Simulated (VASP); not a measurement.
Wanted: the native input for a VASP 6.6.1 run.

| Item | Value |
| --- | --- |
| Task | single point |
| Functional | PBE0 |
| Potentials or basis | VASP PAW PBE potentials, release 64 (Si, O) |
| Cutoff | 520 eV |
| k mesh | 4 × 4 × 6 |
| Occupations | gaussian, width 0.01 eV |
| Spin | no spin polarisation |
| Dipole correction | no |
| Grid for exact exchange (PRECFOCK) | Normal |
| Further INCAR settings | ALGO = Normal; EDIFF = 1e-06; NBANDS = 25 |
| Share of exact exchange | 0.25 |

The system is SiO2.

```
Si O
1.0
     4.23317    0.00000    0.00000
     0.00000    4.23317    0.00000
     0.00000    0.00000    2.69349
Si O
2 4
Direct
  0.00000 0.00000 0.00000
  0.50000 0.50000 0.50000
  0.80684 0.19316 0.50000
  0.30684 0.30684 0.00000
  0.19316 0.80684 0.50000
  0.69316 0.69316 0.00000
```

One way to write it, as run:

POSCAR

```
SiO2
1.0
    4.2331690000      0.0000000000      0.0000000000
    0.0000000000      4.2331690000      0.0000000000
    0.0000000000      0.0000000000      2.6934950000
Si O
2 4
Direct
    0.0000000000      0.0000000000      0.0000000000
    0.5000000000      0.5000000000      0.5000000000
    0.8068390000      0.1931610000      0.5000000000
    0.3068390000      0.3068390000      0.0000000000
    0.1931610000      0.8068390000      0.5000000000
    0.6931610000      0.6931610000      0.0000000000
```

INCAR.step1

```
SYSTEM = SiO2
PREC     = Accurate       ! precision mode
ENCUT    = 520            ! plane-wave cutoff, eV
EDIFF    = 1E-5           ! SCF threshold, eV
ISMEAR   = 0              ! smearing method
SIGMA    = 0.01           ! smearing width, eV
LREAL    = .FALSE.        ! projectors in reciprocal space
LASPH    = .TRUE.         ! aspherical terms in the spheres
NELM     = 120            ! most SCF steps
ALGO     = Normal         ! electronic algorithm
ISIF     = 2              ! what is computed and relaxed
LWAVE    = .TRUE.         ! write WAVECAR
LCHARG   = .FALSE.        ! write CHGCAR
GGA      = PE             ! functional
NBANDS   = 25             ! bands
GGA_COMPAT= .FALSE.      
KPAR     = 4
```

INCAR.step2

```
SYSTEM = SiO2
PREC     = Accurate       ! precision mode
ENCUT    = 520            ! plane-wave cutoff, eV
EDIFF    = 1E-6           ! SCF threshold, eV
ISMEAR   = 0              ! smearing method
SIGMA    = 0.01           ! smearing width, eV
LREAL    = .FALSE.        ! projectors in reciprocal space
LASPH    = .TRUE.         ! aspherical terms in the spheres
NELM     = 120            ! most SCF steps
ALGO     = Normal         ! electronic algorithm
ISIF     = 2              ! what is computed and relaxed
LWAVE    = .FALSE.        ! write WAVECAR
LCHARG   = .FALSE.        ! write CHGCAR
GGA      = PE             ! functional
LHFCALC  = .TRUE.         ! exact exchange
AEXX     = 0.25           ! exact-exchange fraction
PRECFOCK = Normal       
ISTART   = 1            
NBANDS   = 25             ! bands
GGA_COMPAT= .FALSE.      
KPAR     = 4
```

KPOINTS

```
regular mesh
0
G
  4 4 6
  0 0 0
```

Potentials or basis: VASP PAW PBE potentials, release 64 (Si, O).

The run is started by

```sh
$ cat potpaw_PBE.64/Si/POTCAR potpaw_PBE.64/O/POTCAR > POTCAR
$ cp INCAR.step1 INCAR
$ mpirun -np 4 vasp_std > vasp.out
$ cp INCAR.step2 INCAR
$ mpirun -np 4 vasp_std > vasp.out
```

It gave:

```json
{
  "Pressure": "-11.5 GPa",
  "Largest force": "0.149 eV/Å",
  "Band gap on the k mesh": "7.86 eV"
}
```

Caveat: the cell stands under tension; the PAW data sets were made with another functional, which shifts forces and pressure a little.

Wall time 34 min on 4 MPI ranks on Oxide Virtual Turin-like Processor, on a shared host, peak memory 0.17 GiB a rank.
